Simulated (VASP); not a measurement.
Wanted: the native input for a VASP 6.6.1 run.

| Item | Value |
| --- | --- |
| Task | single point |
| Functional | PBE |
| Potentials or basis | VASP PAW PBE potentials, release 64 (Ir, Hg, Au, S, Cs_sv) |
| Cutoff | 520 eV |
| k mesh | 3 × 3 × 3 |
| Occupations | fermi-dirac, width 0.1 eV |
| Spin | no spin polarisation |
| Dipole correction | no |
| k mesh for the DOS | 5 × 5 × 5 |
| Occupations for the DOS | tetrahedron |
| Further INCAR settings | ALGO = Normal; EDIFF = 1e-06 |

System: Cs2HgIrAu2S4 (a cell with a defect).

```
Ir Hg Au S Cs
1.0
     6.48585   -0.01945    0.00757
     3.26369   -6.94239    0.01413
    -0.00694    0.00889   -5.97434
Ir Hg Au S Cs
1 1 2 4 2
Direct
  0.74769 0.00259 0.50109
  0.25332 0.00050 0.50086
  0.50441 0.00747 0.99775
  0.00341 0.99646 0.99858
  0.60181 0.78699 0.71099
  0.89124 0.21447 0.71699
  0.39039 0.22014 0.28461
  0.10734 0.77731 0.28270
  0.25147 0.50186 0.77437
  0.75687 0.49576 0.23074
```

These files were run (other wordings do the same):

POSCAR

```
Cs2HgIrAu2S4
1.0
    6.4858470000     -0.0194500000      0.0075740000
    3.2636860000     -6.9423940000      0.0141330000
   -0.0069450000      0.0088870000     -5.9743410000
Ir Hg Au S Cs
1 1 2 4 2
Direct
    0.7476950000      0.0025920000      0.5010940000
    0.2533220000      0.0004960000      0.5008610000
    0.5044070000      0.0074720000      0.9977530000
    0.0034110000      0.9964580000      0.9985820000
    0.6018130000      0.7869910000      0.7109920000
    0.8912410000      0.2144680000      0.7169890000
    0.3903900000      0.2201420000      0.2846100000
    0.1073370000      0.7773100000      0.2827010000
    0.2514690000      0.5018600000      0.7743720000
    0.7568710000      0.4957640000      0.2307410000
```

INCAR.step1

```
  PREC = Accurate
  ENCUT = 520
  EDIFF = 1E-6
  ISMEAR = -1
  SIGMA = 0.1
  LREAL = False
  LASPH = True
  NELM = 100
  ALGO = Normal
  ISIF = 2
  LWAVE = False
  LCHARG = True
  LMAXMIX = 4
  GGA = PE
  NBANDS = 54
```

KPOINTS.step1

```
Automatic mesh
0
Gamma
  3 3 3
```

INCAR.step2

```
  PREC = Accurate
  ENCUT = 520
  EDIFF = 1E-6
  ISMEAR = -5
  SIGMA = 0.1
  LREAL = False
  LASPH = True
  NELM = 100
  ALGO = Normal
  ISIF = 2
  LWAVE = False
  LCHARG = False
  LMAXMIX = 4
  GGA = PE
  LORBIT = 10
  NEDOS = 2001
  ICHARG = 11
```

KPOINTS.step2

```
Automatic mesh
0
Gamma
  5 5 5
```

Potentials or basis: VASP PAW PBE potentials, release 64 (Ir, Hg, Au, S, Cs_sv).

Launch:

```bash
$ cat potpaw_PBE.64/Ir/POTCAR potpaw_PBE.64/Hg/POTCAR potpaw_PBE.64/Au/POTCAR potpaw_PBE.64/S/POTCAR potpaw_PBE.64/Cs_sv/POTCAR > POTCAR
$ cp INCAR.step1 INCAR
$ cp KPOINTS.step1 KPOINTS
$ mpirun -np 1 vasp_std > vasp.out
$ cp INCAR.step2 INCAR
$ cp KPOINTS.step2 KPOINTS
$ mpirun -np 1 vasp_std > vasp.out
```

It gave:

The valence electrons inside the program's atomic spheres are Ir 7.89; Hg 10.51; Au 9.75; S 3.66, 3.65 (each value once); Cs 6.57.

Wall time 13 min on 1 thread of Intel(R) Xeon(R) Platinum 8488C (Sapphire Rapids), with other jobs on the host, peak memory 0.96 GiB.
